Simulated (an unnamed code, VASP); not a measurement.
Ni2C: VASP beside the unnamed code

File INCAR:

```
PREC     = Accurate       # precision mode
ENCUT    = 600            # plane-wave cutoff, eV
EDIFF    = 1E-6           # SCF threshold, eV
ISMEAR   = 1              # smearing method
SIGMA    = 0.15           # smearing width, eV
LREAL    = False          # projectors in reciprocal space
LASPH    = True           # aspherical terms in the spheres
NELM     = 120            # most SCF steps
ALGO     = Normal         # electronic algorithm
ISIF     = 2              # what is computed and relaxed
LWAVE    = False          # write WAVECAR
LCHARG   = True           # write CHGCAR
GGA      = PE             # functional
LELF     = True           # ELF
LVHAR    = True         
NBANDS   = 19             # bands
GGA_COMPAT= False
```

The input KPOINTS:

```
Automatic mesh
0
Gamma
  8 8 4
```

The input POSCAR:

```
Ni2C
1.0
    2.6819240000      0.0000000000      0.0000000000
   -1.3409620000      2.3226190000      0.0000000000
    0.0000000000      0.0000000000      4.3714440000
Ni C
2 1
Direct
    0.3333300000      0.6666700000      0.2610000000
    0.6666700000      0.3333300000      0.7960000000
    0.0000000000      0.0000000000      0.0280000000
```

Input for the unnamed code:

```yaml
crystal:
  lattice:
    - [2.681924, 0.0, 0.0]
    - [-1.340962, 2.322619, 0.0]
    - [0.0, 0.0, 4.371444]
  atoms:
    - { symbol: Ni, position: [0.33333, 0.66667, 0.261] }
    - { symbol: Ni, position: [0.66667, 0.33333, 0.796] }
    - { symbol: C, position: [0.0, 0.0, 0.028] }
  symmetry: { tolerance: 0.0003 }
kpoints:
  mp_grid: { grid: [8, 8, 4], shift: [0, 0, 0] }
magnetization:
  spin_polarized: false
scf:
  occupations: { method: cold, width: 0.15 }
  lower_state_search: "off"
hamiltonian:
  pseudopotentials: { kind: paw }
  xc: pbe
basis:
  ecutwfc: 420
output:
  forces: true
  stress: true
  eigenvalues: true
```

Alike in both runs: task single point; functional PBE; k mesh 8 × 8 × 4; no spin polarisation.

```csv
,VASP,unnamed code
version,VASP 6.6.1,unnamed code
potentials or method,"VASP PAW PBE potentials, release 64 (Ni, C)",PAW plane waves
plane-wave cutoff (eV),600,420
occupations,"methfessel-paxton of order 1, width 0.15 eV","cold, width 0.15 eV"
valence electrons in the cell,24,40
```

The unnamed code gave:

* gap on the k mesh at the Fermi level (eV): none
* pressure (GPa): 25.7
* traceless stress, the component that is largest in VASP (GPa): -12.81
* rms of the force components (eV/Å): 0.909

Question: What did VASP give for the same quantities?

Answer: gap on the k mesh at the Fermi level (eV): none; pressure (GPa): 26.6; traceless stress, the component that is largest in VASP (GPa): -12.81; rms of the force components (eV/Å): 0.946.

Atom by atom the forces differ by 0.037 eV/Å (rms over components). A gap of «none» marks a metal or a gap that the smearing closes. VASP's potentials hold 24 valence electrons a cell and the unnamed code's 40, so a difference there can come from the potentials and not from the codes. The unnamed code's warnings: near symmetry operation missed by atoms, structure snapped to symmetry.

Time and hardware:

|  | VASP | unnamed code |
| --- | --- | --- |
| wall time | not given | 2.2 s |
| run on | 1 core | 1 thread |
| processor | AMD EPYC (Zen 3) | Arm Neoverse V1 |
| launch command | `mpirun -np 1 vasp_std > vasp.out` | `dft run input.yaml --threads 1 --pin off --max-ram 2560MiB --backend cpu --events-out ev --progress --plain --runs-dir out` |

Each run was timed once on a host shared with other jobs, which can slow it. A run may also have computed things that aren't shown. The unnamed code was a development build. These times show the scale of the cost.
